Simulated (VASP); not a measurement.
LiZrSi: single point with PBE

The system is LiZrSi.

```xyz
6
Lattice="3.2707 0.0000 0.0000 0.0000 3.2707 0.0000 0.0000 0.0000 8.4150" Properties=species:S:1:pos:R:3 pbc="T T T"
Si    0.0000    0.0000    0.0000
Si    1.6353    1.6353    0.0000
Zr    0.0000    1.6353    1.8934
Zr    1.6353    0.0000    6.5217
Li    0.0000    1.6353    5.3520
Li    1.6353    0.0000    3.0631
```

```json
{
  "Program": "VASP 6.6.1",
  "Task": "single point",
  "Functional": "PBE",
  "Potentials or basis": "VASP PAW PBE potentials, release 64 (Si, Zr_sv, Li_sv)",
  "Cutoff": "750 eV",
  "k mesh": "6 × 6 × 2",
  "Occupations": "tetrahedron",
  "Spin": "no spin polarisation",
  "Dipole correction": "no",
  "Further INCAR settings": "ALGO = Normal; EDIFF = 1e-06; NBANDS = 28"
}
```

| Property | Result |
| --- | --- |
| Pressure | 36.6 GPa |
| Largest force | 4.376 eV/Å |
| Band gap on the k mesh | zero (bands 19 and 20 overlap by 0.98 eV) |

Forces in eV/Å, atoms in the order of the input:
```
Si   0.000  0.000  0.000
Si   0.000  0.000  0.000
Zr   0.000  0.000  4.376
Zr   0.000  0.000 -4.376
Li   0.000  0.000 -2.081
Li   0.000  0.000  2.081
```

Stress tensor (GPa, compression positive):
```
34.97  0.00  0.00
 0.00 34.97  0.00
 0.00  0.00 39.88
```

Levels at points of the mesh, in eV from the Fermi level:
```tsv
k point	band 15	band 16	band 17	band 18	band 19	band 20	band 21	band 22	band 23	band 24
(0.00, 0.00, 0.00)	-2.44	-2.44	-1.99	-1.70	-0.40	1.47	1.73	1.73	3.83	4.10
(0.50, 0.00, 0.00)	-0.84	-0.84	-0.30	-0.30	-0.09	-0.09	1.28	1.28	1.72	1.72
(0.50, 0.50, 0.00)	-1.76	-1.76	-1.43	-1.43	-0.08	-0.08	1.97	1.97	2.79	2.79
(0.00, 0.00, 0.50)	-2.49	-2.43	-2.43	-1.72	-0.08	1.58	1.58	2.02	3.29	3.84
(0.50, 0.00, 0.50)	-0.99	-0.99	-0.32	-0.32	-0.17	-0.17	1.16	1.16	1.77	1.77
(0.50, 0.50, 0.50)	-1.98	-1.98	-1.44	-1.44	0.74	0.74	1.27	1.27	2.99	2.99
```

Run time: 2.3 min on 1 thread of Intel Xeon 8481C (shared host), peak memory 0.3 GiB.

Caveat: the k points lie up to 0.37 Å⁻¹ apart, too coarse for converged energies and pressures of a metal; forces of over 1 eV/Å act on the atoms, so gaps and moduli don't describe the material at rest; tetrahedron occupations give inexact forces and stress in metals.
